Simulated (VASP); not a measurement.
# Ni (Fd-3m) in VASP: single point with r2SCAN

Aim: the single point of Ni with r2SCAN.

Program: VASP 6.6.1. These are calculated values, not measurements. Logs are shortened: lines on timing, memory, paths and dates and some standing lists are left out, and cuts for length are marked.

### Step 1. The cell of the first run

The structure is cubic, space group Fd-3m (No. 227). Conventional cell: a = 5.014 Å, b = 5.014 Å, c = 5.014 Å, α = 90.00°, β = 90.00°, γ = 90.00°. Within 2.9 Å of Ni (site symmetry -43m) lie 4 Ni at 2.17 Å.

This isn't the form of Ni at room conditions, which is fcc.

### Step 2. Single point, r2SCAN

POSCAR

```
Ni
1.0
    0.0000000000      2.5072019903      2.5072019903
    2.5072019903      0.0000000000      2.5072019903
    2.5072019903      2.5072019903      0.0000000000
Ni
2
Direct
    0.1250000000      0.1250000000      0.1250000000
    0.8750000000      0.8750000000      0.8750000000
```

INCAR.step1

```
ALGO     = Normal         # electronic algorithm
EDIFF    = 1E-5           # SCF threshold, eV
ENCUT    = 660            # plane-wave cutoff, eV
GGA      = PE             # functional
GGA_COMPAT= False        
ISMEAR   = -1             # smearing method
LASPH    = True           # aspherical terms in the spheres
LCHARG   = False          # write CHGCAR
LREAL    = False          # projectors in reciprocal space
LWAVE    = True           # write WAVECAR
NBANDS   = 17             # bands
NELM     = 120            # most SCF steps
PREC     = Accurate       # precision mode
SIGMA    = 0.1            # smearing width, eV
```

INCAR.step2

```
ALGO     = Normal         # electronic algorithm
EDIFF    = 1E-6           # SCF threshold, eV
ENCUT    = 660            # plane-wave cutoff, eV
GGA_COMPAT= False        
ISIF     = 2              # what is computed and relaxed
ISMEAR   = -1             # smearing method
ISTART   = 1            
LASPH    = True           # aspherical terms in the spheres
LCHARG   = False          # write CHGCAR
LMIXTAU  = True         
LREAL    = False          # projectors in reciprocal space
LWAVE    = False          # write WAVECAR
METAGGA  = R2SCAN         # meta-GGA
NBANDS   = 17             # bands
NELM     = 120            # most SCF steps
PREC     = Accurate       # precision mode
SIGMA    = 0.1            # smearing width, eV
```

KPOINTS

```
k-points
0
Gamma
  6 6 6
```

Potentials or basis: VASP PAW PBE potentials, release 64 (Ni).

Launch:

```
$ cat potpaw_PBE.64/Ni/POTCAR > POTCAR
$ cp INCAR.step1 INCAR
$ mpirun -np 1 vasp_std > vasp.out
$ cp INCAR.step2 INCAR
$ mpirun -np 1 vasp_std > vasp.out
```

OUTCAR:

```text
EDIFF = 1E-6
   ENCUT = 660
   ISIF = 2
   ISMEAR = -1
   ISTART = 1
   LASPH = True
   LREAL = False
   METAGGA = R2SCAN
   NELM = 120
   PREC = Accurate

 ion  position               nearest neighbor table
   1  0.125  0.125  0.125-   2 2.17   2 2.17   2 2.17   2 2.17
   2  0.875  0.875  0.875-   1 2.17   1 2.17   1 2.17   1 2.17

  LATTYP: Found a face centered cubic cell.
 ALAT       =     5.0144039806

  Lattice vectors:

 A1 = (   0.0000000000,   2.5072019903,   2.5072019903)
 A2 = (   2.5072019903,   0.0000000000,   2.5072019903)
 A3 = (   2.5072019903,   2.5072019903,   0.0000000000)

Analysis of symmetry for initial positions (statically):
=====================================================================
 Subroutine PRICEL returns:
 Original cell was already a primitive cell.

 Routine SETGRP: Setting up the symmetry group for a
 face centered cubic supercell.

 Subroutine GETGRP returns: Found 48 space group operations
 (whereof 12 operations were pure point group operations)
 out of a pool of 48 trial point group operations.

The static configuration has the point symmetry D_3d.
 The point group associated with its full space group is O_h .

Analysis of symmetry for dynamics (positions and initial velocities):
=====================================================================
 Subroutine PRICEL returns:
 Original cell was already a primitive cell.

 Routine SETGRP: Setting up the symmetry group for a
 face centered cubic supercell.

 Subroutine GETGRP returns: Found 48 space group operations
 (whereof 12 operations were pure point group operations)
 out of a pool of 48 trial point group operations.

The dynamic configuration has the point symmetry D_3d.
 The point group associated with its full space group is O_h .

 Subroutine INISYM returns: Found 48 space group operations
 (whereof 12 operations are pure point group operations),
 and found     1 'primitive' translations

----------------------------------------------------------------------------------------

                                     Primitive cell

  volume of cell :      31.5209

  direct lattice vectors                    reciprocal lattice vectors
     0.000000000  2.507201990  2.507201990    -0.199425496  0.199425496  0.199425496
     2.507201990  0.000000000  2.507201990     0.199425496 -0.199425496  0.199425496
     2.507201990  2.507201990  0.000000000     0.199425496  0.199425496 -0.199425496

  length of vectors
     3.545719058  3.545719058  3.545719058     0.345415091  0.345415091  0.345415091

  position of ions in fractional coordinates (direct lattice)
     0.125000000  0.125000000  0.125000000
     0.875000000  0.875000000  0.875000000

  ion indices of the primitive-cell ions
   primitive index   ion index
                 1           1
                 2           2

----------------------------------------------------------------------------------------

 KPOINTS: k-points

Automatic generation of k-mesh.
 Grid dimensions read from file:
 generate k-points for:    6    6    6

 Generating k-lattice:

  Cartesian coordinates                     Fractional coordinates (reciprocal lattice)
    -0.033237583  0.033237583  0.033237583     0.166666667  0.000000000  0.000000000
     0.033237583 -0.033237583  0.033237583     0.000000000  0.166666667  0.000000000
     0.033237583  0.033237583 -0.033237583     0.000000000  0.000000000  0.166666667

  Length of vectors
     0.057569182  0.057569182  0.057569182

  Shift w.r.t. Gamma in fractional coordinates (k-lattice)
     0.000000000  0.000000000  0.000000000

 Subroutine IBZKPT returns following result:
 ===========================================

 Found     16 irreducible k-points:

 Following reciprocal coordinates:
            Coordinates               Weight
  0.000000  0.000000  0.000000      1.000000
  0.166667  0.000000  0.000000      8.000000
  0.333333  0.000000  0.000000      8.000000
  0.500000  0.000000  0.000000      4.000000
  0.166667  0.166667  0.000000      6.000000
  0.333333  0.166667  0.000000     24.000000
[... 8 lines left out ...]
 -0.333333  0.333333  0.166667     24.000000
 -0.333333  0.500000  0.166667     12.000000
   k-points           NKPTS =     16   k-points in BZ     NKDIM =     16   number of bands    NBANDS=     17
   number of dos      NEDOS =    301   number of ions     NIONS =      2
   total plane-waves  NPLWV =  27000
   dimension x,y,z NGX =    30 NGY =   30 NGZ =   30
   dimension x,y,z NGXF=    60 NGYF=   60 NGZF=   60
   ions per type =               2
   NGX,Y,Z   is equivalent  to a cutoff of  14.07, 14.07, 14.07 a.u.
   NGXF,Y,Z  is equivalent  to a cutoff of  28.13, 28.13, 28.13 a.u.
 SYSTEM =  unknown system
   PREC   = accura    normal or accurate (medium, high low for compatibility)
   ISTART =      1    job   : 0-new  1-cont  2-samecut
   ICHARG =      0    charge: 1-file 2-atom 10-const
   ISPIN  =      1    spin polarized calculation?
   LNONCOLLINEAR =      F non collinear calculations
   LSORBIT =      F    spin-orbit coupling
   LASPH  =      T    aspherical Exc in radial PAW
   ENCUT  =  660.0 eV  48.51 Ry    6.96 a.u.   7.43  7.43  7.43*2*pi/ulx,y,z
   NELM   =    120;   NELMIN=  2; NELMDL=  0     # of ELM steps
   EDIFF  = 0.1E-05   stopping-criterion for ELM
   LREAL  =      F    real-space projection
   EDIFFG = 0.1E-04   stopping-criterion for IOM
   NSW    =      0    number of steps for IOM
   IBRION =     -1    ionic relax: 0-MD 1-quasi-New 2-CG
   NFREE  =      0    steps in history (QN), initial steepest desc. (CG)
   ISIF   =      2    stress and relaxation
   ISYM   =      2    0-nonsym 1-usesym 2-fastsym
   POTIM  = 0.5000    time-step for ionic-motion
   TEBEG  =    0.0;   TEEND  =   0.0 temperature during run
   PSTRESS=    0.0 pullay stress
   NELECT =      20.0000    total number of electrons
   NUPDOWN=      -1.0000    fix difference up-down
   EMIN   =  10.00;   EMAX   =-10.00  energy-range for DOS
   EFERMI =   0.00;   METHOD = LEGACY
   ISMEAR =    -1;   SIGMA  =   0.10  broadening in eV -4-tet -1-fermi 0-gaus
   EFERMI_NEDOS =   21; number of points for ismear=-14 and -15
   IALGO  =     38    algorithm
   IMIX   =      4    mixing-type and parameters
     AMIX     =   0.40;   BMIX     =  1.00
     AMIX_MAG =   1.60;   BMIX_MAG =  1.00
  volume/ion in A,a.u.               =      15.76       106.36
  Fermi-wavevector in a.u.,A,eV,Ry     =   1.406756  2.658384 26.925427  1.978963
  Thomas-Fermi vector in A             =   2.529084
   LORBIT       =      0    0 simple, 1 ext, 2 COOP (PROOUT), +10 PAW based schemes
   METAGGA = R2SCAN    functional components
   LHFCALC =     F    Hartree Fock is set to
   AEXX    =    0.0000 exact exchange contribution
   IVDW    =     0    specifies the selected vdW correction
   LEPSILON=     F    determine dielectric tensor
   LRPA    =     F    only Hartree local field effects (RPA)
 non-spin polarized calculation
  energy-cutoff  :      660.00
  volume of cell :       31.52
 maximum number of plane-waves:      1243
 NGX is ok and might be reduce to    30
   NGX = 15   NGY = 15   NGZ = 15

 number of electron      19.9999994 magnetization

 Free energy of the ion-electron system (eV)
  ---------------------------------------------------
  ext. energy  EPLUGINS =         0.00000000
  ---------------------------------------------------
  free energy    TOTEN  =       -21.17299033 eV

  energy without entropy =      -20.97146744  energy(sigma->0) =      -21.07222888

 E-fermi :   4.8877     XC(G=0): -11.5830

 val. band max:        4.8872103519   @ k =  -0.3333   0.3333   0.0000
 cond. band min:       4.8953792192   @ k =  -0.3333   0.3333   0.1667
 fundamental gap:      0.0081688673
 Fermi energy:         4.8877273388

 k-point     1 :       0.0000    0.0000    0.0000
  band No.  band energies     occupation
      1      -1.9215      2.00000
      2       2.0264      2.00000
      3       2.0264      2.00000
      4       2.0896      2.00000
      5       2.0896      2.00000
      6       2.0896      2.00000
[... 9 lines left out ...]
     16      18.1804      0.00000
     17      18.1804      0.00000

 k-point     2 :       0.1667    0.0000    0.0000
  band No.  band energies     occupation
      1      -1.3960      2.00000
      2       1.8688      2.00000
      3       1.8688      2.00000
      4       2.1205      2.00000
      5       2.3411      2.00000
      6       2.3411      2.00000
[... 9 lines left out ...]
     16      20.0047      0.00000
     17      20.0047      0.00000

 k-point     3 :       0.3333    0.0000    0.0000
  band No.  band energies     occupation
      1       0.0133      2.00000
      2       1.9054      2.00000
      3       1.9054      2.00000
      4       2.2321      2.00000
      5       2.3816      2.00000
      6       2.3816      2.00000
[... 9 lines left out ...]
     16      19.0441      0.00000
     17      19.0441      0.00000

 k-point     4 :       0.5000    0.0000    0.0000
  band No.  band energies     occupation
      1       1.1648      2.00000
      2       2.1068      2.00000
      3       2.1068      2.00000
      4       2.1314      2.00000
      5       2.1640      2.00000
      6       2.1640      2.00000
[... 9 lines left out ...]
     16      18.4627      0.00000
     17      18.4627      0.00000
[... 183 lines left out ...]
      1       1.0653      2.00000
      2       1.5578      2.00000
      3       1.9962      2.00000
      4       2.2732      2.00000
      5       2.4869      2.00000
      6       2.7863      2.00000
[... 9 lines left out ...]
     16      18.4846      0.00000
     17      21.1124      0.00000

 k-point    15 :      -0.3333    0.3333    0.1667
  band No.  band energies     occupation
      1       1.5370      2.00000
      2       1.6046      2.00000
      3       2.0823      2.00000
      4       2.2878      2.00000
      5       2.5782      2.00000
      6       2.7947      2.00000
[... 9 lines left out ...]
     16      19.9112      0.00000
     17      22.5885      0.00000

 k-point    16 :      -0.3333    0.5000    0.1667
  band No.  band energies     occupation
      1       1.5349      2.00000
      2       1.5349      2.00000
      3       2.2906      2.00000
      4       2.2906      2.00000
      5       2.8074      2.00000
      6       2.8074      2.00000
[... 9 lines left out ...]
     16      17.8460      0.00000
     17      23.8296      0.00000

------------------------ aborting loop because EDIFF is reached ----------------------------------------

  FORCE on cell =-STRESS in cart. coord.  units (eV):
  Direction    XX          YY          ZZ          XY          YZ          ZX
  --------------------------------------------------------------------------------------
  -------------------------------------------------------------------------------------
  Total        0.0118364      0.0118364      0.0118364     -0.0000000      0.0000000     -0.0000000
  in kB        0.6016314      0.6016314      0.6016314     -0.0000000      0.0000000     -0.0000000
  external PRESSURE =       0.6016314 kB  Pullay stress =       0.0000000 kB

 VOLUME and BASIS-vectors are now :
 -----------------------------------------------------------------------------
  energy-cutoff  :      660.00
  volume of cell :       31.52
      direct lattice vectors                 reciprocal lattice vectors
     0.000000000  2.507201990  2.507201990    -0.199425496  0.199425496  0.199425496
     2.507201990  0.000000000  2.507201990     0.199425496 -0.199425496  0.199425496
     2.507201990  2.507201990  0.000000000     0.199425496  0.199425496 -0.199425496

 POSITION                                       TOTAL-FORCE (eV/Angst)
 -----------------------------------------------------------------------------------
      0.62680      0.62680      0.62680        -0.000000     -0.000000     -0.000000
      4.38760      4.38760      4.38760         0.000000      0.000000      0.000000
 -----------------------------------------------------------------------------------
    total drift:                               -0.000000      0.000000      0.000000

  FREE ENERGIE OF THE ION-ELECTRON SYSTEM (eV)
  ---------------------------------------------------
  free  energy   TOTEN  =       -21.1729903302 eV

  energy  without entropy=      -20.9714674390  energy(sigma->0) =      -21.07222888
```

It took 1.7 min on 1 thread of Intel Xeon 8259CL, shared host; peak memory 0.17 GiB.

What came out:

| Item | Value |
| --- | --- |
| Free energy | -21.1730 eV |
| Pressure | 0.1 GPa |
| Band gap on the k mesh | zero (bands 10 and 11 overlap by 0.28 eV) |

Caveat: the k points lie up to 0.36 Å⁻¹ apart; the PAW data sets were made with another functional, which shifts forces and pressure a little; the run has no spin polarisation.
